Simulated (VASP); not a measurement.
# SnTe2 (P1) in VASP: further runs

The runs below take SnTe2 through single point, with r2SCAN.

All numbers are computed with VASP 6.6.1; they aren't measurements. Logs are shortened: lines on timing, memory, paths and dates and some standing lists are left out, and cuts for length are marked.

### Step 1. The cell of the first run

The typed cell holds 3 atoms: a = 5.234 Å, b = 5.234 Å, c = 5.234 Å, α = 60.00°, β = 60.00°, γ = 60.00°.

### Step 2. Single point, r2SCAN

POSCAR

```
SnTe2
1.0
    0.0000000000      3.7010376722      3.7010376722
    3.7010376722      0.0000000000      3.7010376722
    3.7010376722      3.7010376722      0.0000000000
Sn Te
1 2
Direct
    0.0198969874     -0.0093721013      0.0031533048
    0.2277585571      0.2447600052      0.2612948275
    0.7537306418      0.7639591246      0.7357716244
```

INCAR.step1

```
SYSTEM = SnTe2
PREC = Accurate
ENCUT = 520
ISMEAR = -1
SIGMA = 0.039
LREAL = .False.
LASPH = .True.
NELM = 60
NBANDS = 20
GGA = PE
ALGO = Normal
EDIFF = 1E-4
LWAVE = .True.
LCHARG = .False.
```

INCAR.step2

```
SYSTEM = SnTe2
PREC = Accurate
ENCUT = 520
EDIFF = 1E-7
ISMEAR = -1
SIGMA = 0.039
LREAL = .False.
LASPH = .True.
NELM = 60
ALGO = Normal
ISIF = 2
LWAVE = .False.
LCHARG = .True.
METAGGA = R2SCAN
LMIXTAU = .True.
LELF = .True.
LVHAR = .True.
NBANDS = 20
ISTART = 1
```

KPOINTS

```
regular mesh
0
Gamma
  4 4 4
  0 0 0
```

Potentials or basis: VASP PAW PBE potentials, release 64 (Sn_d, Te).

Command:

```
cat potpaw_PBE.64/Sn_d/POTCAR potpaw_PBE.64/Te/POTCAR > POTCAR
cp INCAR.step1 INCAR
mpirun -np 1 vasp_std > vasp.out
cp INCAR.step2 INCAR
mpirun -np 1 vasp_std > vasp.out
```

OUTCAR:

```text
SYSTEM = SnTe2
   PREC = Accurate
   ENCUT = 520
   EDIFF = 1E-7
   ISMEAR = -1
   LREAL = .False.
   LASPH = .True.
   NELM = 60
   ISIF = 2
   METAGGA = R2SCAN
   ISTART = 1

 ion  position               nearest neighbor table
   1  0.020  0.991  0.003-   2 3.08   3 3.13   3 3.14   2 3.18   2 3.19   3 3.25   3 3.31   2 3.39

   2  0.228  0.245  0.261-   1 3.08   1 3.18   1 3.19   1 3.39   3 3.53   3 3.68
   3  0.754  0.764  0.736-   1 3.13   1 3.14   1 3.25   1 3.31   2 3.53   2 3.68

  LATTYP: Found a face centered cubic cell.
 ALAT       =     7.4020753444

  Lattice vectors:

 A1 = (   0.0000000000,   3.7010376722,   3.7010376722)
 A2 = (   3.7010376722,   0.0000000000,   3.7010376722)
 A3 = (   3.7010376722,   3.7010376722,   0.0000000000)

Analysis of symmetry for initial positions (statically):
=====================================================================
 Subroutine PRICEL returns:
 Original cell was already a primitive cell.

 Routine SETGRP: Setting up the symmetry group for a
 face centered cubic supercell.

 Subroutine GETGRP returns: Found  1 space group operations
 (whereof  1 operations were pure point group operations)
 out of a pool of 48 trial point group operations.

The static configuration has the point symmetry C_1 .

Analysis of symmetry for dynamics (positions and initial velocities):
=====================================================================
 Subroutine PRICEL returns:
 Original cell was already a primitive cell.

 Routine SETGRP: Setting up the symmetry group for a
 face centered cubic supercell.

 Subroutine GETGRP returns: Found  1 space group operations
 (whereof  1 operations were pure point group operations)
 out of a pool of 48 trial point group operations.

The dynamic configuration has the point symmetry C_1 .

 Subroutine INISYM returns: Found  1 space group operations
 (whereof  1 operations are pure point group operations),
 and found     1 'primitive' translations

----------------------------------------------------------------------------------------

                                     Primitive cell

  volume of cell :     101.3913

  direct lattice vectors                    reciprocal lattice vectors
     0.000000000  3.701037672  3.701037672    -0.135097247  0.135097247  0.135097247
     3.701037672  0.000000000  3.701037672     0.135097247 -0.135097247  0.135097247
     3.701037672  3.701037672  0.000000000     0.135097247  0.135097247 -0.135097247

  length of vectors
     5.234057671  5.234057671  5.234057671     0.233995296  0.233995296  0.233995296

  position of ions in fractional coordinates (direct lattice)
     0.019896987  0.990627899  0.003153305
     0.227758557  0.244760005  0.261294828
     0.753730642  0.763959125  0.735771624

  ion indices of the primitive-cell ions
   primitive index   ion index
                 1           1
                 2           2
                 3           3

----------------------------------------------------------------------------------------

 KPOINTS: regular mesh

Automatic generation of k-mesh.
 Grid dimensions read from file:
 generate k-points for:    4    4    4

 Generating k-lattice:

  Cartesian coordinates                     Fractional coordinates (reciprocal lattice)
    -0.033774312  0.033774312  0.033774312     0.250000000  0.000000000  0.000000000
     0.033774312 -0.033774312  0.033774312     0.000000000  0.250000000  0.000000000
     0.033774312  0.033774312 -0.033774312     0.000000000  0.000000000  0.250000000

  Length of vectors
     0.058498824  0.058498824  0.058498824

  Shift w.r.t. Gamma in fractional coordinates (k-lattice)
     0.000000000  0.000000000  0.000000000

 Subroutine IBZKPT returns following result:
 ===========================================

 Found     36 irreducible k-points:

 Following reciprocal coordinates:
            Coordinates               Weight
  0.000000  0.000000  0.000000      1.000000
  0.250000  0.000000  0.000000      2.000000
  0.000000  0.250000  0.000000      2.000000
  0.000000  0.000000  0.250000      2.000000
  0.250000  0.250000  0.250000      2.000000
  0.500000  0.000000  0.000000      1.000000
[... 16 lines left out ...]
  0.250000  0.500000  0.500000      2.000000
  0.500000  0.000000  0.250000      2.000000
 [... further k-points ...]
   k-points           NKPTS =     36   k-points in BZ     NKDIM =     36   number of bands    NBANDS=     20
   number of dos      NEDOS =    301   number of ions     NIONS =      3
   total plane-waves  NPLWV =  64000
   dimension x,y,z NGX =    40 NGY =   40 NGZ =   40
   dimension x,y,z NGXF=    80 NGYF=   80 NGZF=   80
   ions per type =               1   2
   NGX,Y,Z   is equivalent  to a cutoff of  12.70, 12.70, 12.70 a.u.
   NGXF,Y,Z  is equivalent  to a cutoff of  25.41, 25.41, 25.41 a.u.
 SYSTEM =  SnTe2
   PREC   = accura    normal or accurate (medium, high low for compatibility)
   ISTART =      1    job   : 0-new  1-cont  2-samecut
   ICHARG =      0    charge: 1-file 2-atom 10-const
   ISPIN  =      1    spin polarized calculation?
   LNONCOLLINEAR =      F non collinear calculations
   LSORBIT =      F    spin-orbit coupling
   LASPH  =      T    aspherical Exc in radial PAW
   ENCUT  =  520.0 eV  38.22 Ry    6.18 a.u.   9.73  9.73  9.73*2*pi/ulx,y,z
   NELM   =     60;   NELMIN=  2; NELMDL=  0     # of ELM steps
   EDIFF  = 0.1E-06   stopping-criterion for ELM
   LREAL  =      F    real-space projection
   EDIFFG = 0.1E-05   stopping-criterion for IOM
   NSW    =      0    number of steps for IOM
   IBRION =     -1    ionic relax: 0-MD 1-quasi-New 2-CG
   NFREE  =      0    steps in history (QN), initial steepest desc. (CG)
   ISIF   =      2    stress and relaxation
   ISYM   =      2    0-nonsym 1-usesym 2-fastsym
   POTIM  = 0.5000    time-step for ionic-motion
   TEBEG  =    0.0;   TEEND  =   0.0 temperature during run
   PSTRESS=    0.0 pullay stress
   NELECT =      26.0000    total number of electrons
   NUPDOWN=      -1.0000    fix difference up-down
   EMIN   =  10.00;   EMAX   =-10.00  energy-range for DOS
   EFERMI =   0.00;   METHOD = LEGACY
   ISMEAR =    -1;   SIGMA  =   0.04  broadening in eV -4-tet -1-fermi 0-gaus
   EFERMI_NEDOS =   21; number of points for ismear=-14 and -15
   IALGO  =     38    algorithm
   IMIX   =      4    mixing-type and parameters
     AMIX     =   0.40;   BMIX     =  1.00
     AMIX_MAG =   1.60;   BMIX_MAG =  1.00
  volume/ion in A,a.u.               =      33.80       228.07
  Fermi-wavevector in a.u.,A,eV,Ry     =   1.040078  1.965462 14.718260  1.081762
  Thomas-Fermi vector in A             =   2.174637
   LORBIT       =      0    0 simple, 1 ext, 2 COOP (PROOUT), +10 PAW based schemes
   METAGGA = R2SCAN    functional components
   LHFCALC =     F    Hartree Fock is set to
   AEXX    =    0.0000 exact exchange contribution
   IVDW    =     0    specifies the selected vdW correction
   LEPSILON=     F    determine dielectric tensor
   LRPA    =     F    only Hartree local field effects (RPA)
 non-spin polarized calculation
  energy-cutoff  :      520.00
  volume of cell :      101.39
 maximum number of plane-waves:      2764
 NGX is ok and might be reduce to    40
   NGX = 19   NGY = 19   NGZ = 19

 number of electron      26.0000000 magnetization

 Free energy of the ion-electron system (eV)
  ---------------------------------------------------
  ext. energy  EPLUGINS =         0.00000000
  ---------------------------------------------------
  free energy    TOTEN  =       -74.88882368 eV

  energy without entropy =      -74.86527110  energy(sigma->0) =      -74.87704739

 E-fermi :   5.3877     XC(G=0):  -9.6098

 val. band max:        5.3844645196   @ k =   0.5000   0.2500   0.0000
 cond. band min:       5.3919849260   @ k =   0.2500  -0.2500  -0.2500
 fundamental gap:      0.0075204063
 Fermi energy:         5.3877227146

 k-point     1 :       0.0000    0.0000    0.0000
  band No.  band energies     occupation
      1     -16.5747      2.00000
      2     -16.5730      2.00000
      3     -16.5669      2.00000
      4     -16.5544      2.00000
      5     -16.5520      2.00000
      6      -7.4992      2.00000
[... 12 lines left out ...]
     19      10.6455      0.00000
     20      11.3763      0.00000

 k-point     2 :       0.2500    0.0000    0.0000
  band No.  band energies     occupation
      1     -16.5740      2.00000
      2     -16.5731      2.00000
      3     -16.5672      2.00000
      4     -16.5543      2.00000
      5     -16.5519      2.00000
      6      -7.1105      2.00000
[... 12 lines left out ...]
     19      12.0992      0.00000
     20      12.5116      0.00000

 k-point     3 :       0.0000    0.2500    0.0000
  band No.  band energies     occupation
      1     -16.5740      2.00000
      2     -16.5732      2.00000
      3     -16.5669      2.00000
      4     -16.5544      2.00000
      5     -16.5520      2.00000
      6      -7.1074      2.00000
[... 12 lines left out ...]
     19      12.0899      0.00000
     20      12.5070      0.00000

 k-point     4 :       0.0000    0.0000    0.2500
  band No.  band energies     occupation
      1     -16.5758      2.00000
      2     -16.5719      2.00000
      3     -16.5659      2.00000
      4     -16.5545      2.00000
      5     -16.5521      2.00000
      6      -7.0937      2.00000
[... 12 lines left out ...]
     19      12.0965      0.00000
     20      12.3694      0.00000

 k-point     5 :       0.2500    0.2500    0.2500
  band No.  band energies     occupation
      1     -16.5754      2.00000
      2     -16.5723      2.00000
      3     -16.5661      2.00000
      4     -16.5543      2.00000
      5     -16.5520      2.00000
      6      -7.0945      2.00000
[... 12 lines left out ...]
     19      12.1066      0.00000
     20      12.3680      0.00000
[... 353 lines left out ...]
      6      -6.2466      2.00000
[... 12 lines left out ...]
     19      12.5968      0.00000
     20      13.5623      0.00000

 k-point    22 :      -0.2500    0.2500   -0.2500
  band No.  band energies     occupation
      1     -16.5751      2.00000
      2     -16.5715      2.00000
      3     -16.5666      2.00000
      4     -16.5547      2.00000
      5     -16.5516      2.00000
      6      -6.2916      2.00000
[... 12 lines left out ...]
     19      12.8380      0.00000
     20      13.5343      0.00000

 k-point    23 :       0.2500    0.5000    0.5000
  band No.  band energies     occupation
      1     -16.5765      2.00000
      2     -16.5705      2.00000
      3     -16.5658      2.00000
      4     -16.5544      2.00000
      5     -16.5520      2.00000
      6      -6.2446      2.00000
[... 12 lines left out ...]
     19      12.5396      0.00000
     20      13.6272      0.00000

 k-point    24 :       0.5000    0.0000    0.2500
  band No.  band energies     occupation
      1     -16.5750      2.00000
      2     -16.5716      2.00000
      3     -16.5669      2.00000
      4     -16.5546      2.00000
      5     -16.5515      2.00000
      6      -6.3008      2.00000
[... 12 lines left out ...]
     19      12.8748      0.00000
     20      13.5353      0.00000

 [... further k-points ...]
[... 5 lines left out ...]
  --------------------------------------------------------------------------------------
  -------------------------------------------------------------------------------------
  Total        0.4214026      0.4883107      0.2292935      0.7496351     -0.0273415     -0.0182622
  in kB        6.6589737      7.7162501      3.6232798     11.8456800     -0.4320489     -0.2885777
  external PRESSURE =       5.9995012 kB  Pullay stress =       0.0000000 kB

 VOLUME and BASIS-vectors are now :
 -----------------------------------------------------------------------------
  energy-cutoff  :      520.00
  volume of cell :      101.39
      direct lattice vectors                 reciprocal lattice vectors
     0.000000000  3.701037672  3.701037672    -0.135097247  0.135097247  0.135097247
     3.701037672  0.000000000  3.701037672     0.135097247 -0.135097247  0.135097247
     3.701037672  3.701037672  0.000000000     0.135097247  0.135097247 -0.135097247

 POSITION                                       TOTAL-FORCE (eV/Angst)
 -----------------------------------------------------------------------------------
      3.67802      0.08531      3.73999        -0.035339     -0.127743     -0.059888
      1.87293      1.81001      1.74881         0.028108      0.029028      0.204885
      5.55056      5.51270      5.61703         0.007230      0.098715     -0.144998
 -----------------------------------------------------------------------------------
    total drift:                               -0.000284     -0.000103     -0.000032

  FREE ENERGIE OF THE ION-ELECTRON SYSTEM (eV)
  ---------------------------------------------------
  free  energy   TOTEN  =       -74.8888236814 eV

  energy  without entropy=      -74.8652711018  energy(sigma->0) =      -74.87704739
```

Run time: 2.2 min. Hardware: 1 thread of Intel Xeon 6975P-C (Granite Rapids), shared host; peak memory 0.29 GiB.

Results:

```
Free energy            : -74.8888 eV
Pressure               : 0.6 GPa
Largest force          : 0.209 eV/Å
Band gap on the k mesh : zero (bands 13 and 14 overlap by 1.79 eV)
```

Forces in eV/Å, atoms in the order of the input:
```
Sn  -0.035 -0.128 -0.060
Te   0.028  0.029  0.205
Te   0.007  0.099 -0.145
```

Stress tensor (GPa, compression positive):
```
 0.67  1.18 -0.03
 1.18  0.77 -0.04
-0.03 -0.04  0.36
```

Caveat: the k points lie up to 0.37 Å⁻¹ apart, too coarse for converged energies and pressures of a metal; the atoms stand as in a frame of molecular dynamics; the PAW data sets were made with another functional, which shifts forces and pressure a little; spin-orbit coupling is left out, which moves the levels of the heavy elements.

### Step 3. Single point, r2SCAN

POSCAR

```
SnTe2
1.0
    0.0000000000      3.7010376722      3.7010376722
    3.7010376722      0.0000000000      3.7010376722
    3.7010376722      3.7010376722      0.0000000000
Sn Te
1 2
Direct
    0.0287338334     -0.0137302034      0.0041658587
    0.2179988618      0.2431842309      0.2660418745
    0.7552691292      0.7695894374      0.7300826793
```

INCAR.step1

```
PREC     = Accurate       # precision mode
ENCUT    = 520            # plane-wave cutoff, eV
ISMEAR   = -1             # smearing method
SIGMA    = 0.039          # smearing width, eV
LREAL    = False          # projectors in reciprocal space
LASPH    = True           # aspherical terms in the spheres
NELM     = 60             # most SCF steps
NBANDS   = 20             # bands
GGA      = PE             # functional
ALGO     = Normal         # electronic algorithm
EDIFF    = 1E-4           # SCF threshold, eV
LWAVE    = True           # write WAVECAR
LCHARG   = False          # write CHGCAR
```

INCAR.step2

```
PREC     = Accurate       # precision mode
ENCUT    = 520            # plane-wave cutoff, eV
EDIFF    = 1E-7           # SCF threshold, eV
ISMEAR   = -1             # smearing method
SIGMA    = 0.039          # smearing width, eV
LREAL    = False          # projectors in reciprocal space
LASPH    = True           # aspherical terms in the spheres
NELM     = 60             # most SCF steps
ALGO     = Normal         # electronic algorithm
ISIF     = 2              # what is computed and relaxed
LWAVE    = False          # write WAVECAR
LCHARG   = True           # write CHGCAR
METAGGA  = R2SCAN         # meta-GGA
LMIXTAU  = True         
LELF     = True           # ELF
LVHAR    = True         
NBANDS   = 20             # bands
ISTART   = 1
```

KPOINTS

```
regular mesh
0
Gamma
  4 4 4
```

Potentials or basis: VASP PAW PBE potentials, release 64 (Sn_d, Te).

Command:

```
cat potpaw_PBE.64/Sn_d/POTCAR potpaw_PBE.64/Te/POTCAR > POTCAR
cp INCAR.step1 INCAR
mpirun -np 1 vasp_std > vasp.out
cp INCAR.step2 INCAR
mpirun -np 1 vasp_std > vasp.out
```

It took 2 min on 1 thread of Intel Xeon 6975P-C (Granite Rapids), shared host; peak memory 0.29 GiB.

The run converged. Its results:

```
Free energy            : -74.8658 eV
Pressure               : 0.9 GPa
Largest force          : 0.297 eV/Å
Band gap on the k mesh : zero (bands 13 and 14 overlap by 1.62 eV)
```

Forces in eV/Å, atoms in the order of the input:
```
Sn  -0.086 -0.184 -0.094
Te   0.076  0.036  0.285
Te   0.009  0.148 -0.190
```

Stress tensor (GPa, compression positive):
```
 1.04  1.51 -0.02
 1.51  1.15  0.01
-0.02  0.01  0.38
```

Levels at points of the mesh, in eV from the Fermi level:
```csv
k point,band 9,band 10,band 11,band 12,band 13,band 14,band 15,band 16,band 17,band 18
"(0.00, 0.00, 0.00)",-3.04,-2.91,-2.78,-1.93,-1.35,-0.94,1.18,1.85,2.36,5.22
"(0.50, 0.00, 0.00)",-3.39,-2.79,-2.63,-2.41,-1.93,0.55,3.43,3.78,4.69,6.29
"(0.00, 0.50, 0.00)",-3.47,-2.89,-2.61,-2.25,-1.82,0.62,3.39,3.76,4.64,6.20
"(0.00, 0.00, 0.50)",-3.54,-2.90,-2.43,-1.99,-1.51,1.01,3.23,3.54,4.79,5.81
"(0.50, 0.50, 0.50)",-3.57,-2.83,-2.45,-2.08,-1.51,0.95,3.22,3.54,4.85,5.87
"(0.50, 0.50, 0.00)",-4.63,-4.33,-1.71,0.33,0.47,1.17,2.57,4.29,4.59,5.64
"(0.00, 0.50, 0.50)",-4.52,-4.40,-1.71,0.40,0.48,1.08,2.54,4.34,4.46,5.83
"(0.50, 0.00, 0.50)",-4.56,-4.48,-1.75,0.43,0.47,1.08,2.47,4.36,4.55,5.85
```

Caveat: the k points lie up to 0.37 Å⁻¹ apart, too coarse for converged energies and pressures of a metal; the atoms stand as in a frame of molecular dynamics; the PAW data sets were made with another functional, which shifts forces and pressure a little; spin-orbit coupling is left out, which moves the levels of the heavy elements.
